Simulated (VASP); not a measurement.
Write the native input for VASP 6.6.1 that does the following.

- Task: single point
- Functional: LDA
- Potentials or basis: VASP PAW LDA potentials, release 64 (Os, Si)
- Cutoff: 520 eV
- k mesh: 4 × 4 × 1
- Occupations: fermi-dirac, width 0.15 eV
- Spin: no spin polarisation
- Dipole correction: no
- Further INCAR settings: ALGO = Normal; EDIFF = 1e-06; NBANDS = 62; NELMDL = -8

The structure of SiOs12 lies in POSCAR:

```
SiOs12
1.0
    5.4800000000      0.0000000000      0.0000000000
    2.7400000000      4.7458190000      0.0000000000
    0.0000000000      0.0000000000     17.3264600000
Os Si
12 1
Direct
    0.0000000000      0.0000000000      0.0577151940
    0.5000000000      0.0000000000      0.0577151940
   -0.0000000527      0.5000001054      0.0577151940
    0.4999999473      0.5000001054      0.0577151940
   -0.1675842073      0.3337731591      0.1763966788
    0.3346524953      0.3324570533      0.1765596088
   -0.1731344055      0.8365567671      0.1744488488
    0.3346455974      0.8327854476      0.1765623214
    0.0036406217     -0.0150578857      0.2966372242
    0.4930410484      0.0033467353      0.2968807246
    0.0036704610      0.5114430196      0.2966402254
    0.4973002304      0.5011699772      0.2959860814
    1.0324492384      0.2337194065      0.4021330381
```

These files were run (other wordings do the same):

INCAR

```
SYSTEM = SiOs12
ALGO     = Normal         ! electronic algorithm
EDIFF    = 1E-6           ! SCF threshold, eV
ENCUT    = 520            ! plane-wave cutoff, eV
GGA_COMPAT= .FALSE.      
ISIF     = 2              ! what is computed and relaxed
ISMEAR   = -1             ! smearing method
LASPH    = .TRUE.         ! aspherical terms in the spheres
LCHARG   = .TRUE.         ! write CHGCAR
LELF     = .TRUE.         ! ELF
LREAL    = .FALSE.        ! projectors in reciprocal space
LVHAR    = .TRUE.       
LWAVE    = .FALSE.        ! write WAVECAR
NBANDS   = 62             ! bands
NELM     = 120            ! most SCF steps
NELMDL   = -8           
PREC     = Accurate       ! precision mode
SIGMA    = 0.15           ! smearing width, eV
```

KPOINTS

```
k-points
0
G
  4 4 1
  0 0 0
```

Potentials or basis: VASP PAW LDA potentials, release 64 (Os, Si).

The run is started by

```console
$ cat potpaw_LDA.64/Os/POTCAR potpaw_LDA.64/Si/POTCAR > POTCAR
$ mpirun -np 1 vasp_std > vasp.out
```

It gave:

```yaml
Largest_force: 0.245 eV/Å
Band_gap_on_the_k_mesh: zero (bands 50 and 51 overlap by 1.19 eV)
```

Caveat: there is no dipole correction, which matters where the two faces differ; spin-orbit coupling is left out, which moves the levels of the heavy elements.

Wall time 32 min on 1 thread of Intel Xeon 8259CL, on a shared host, peak memory 0.53 GiB.
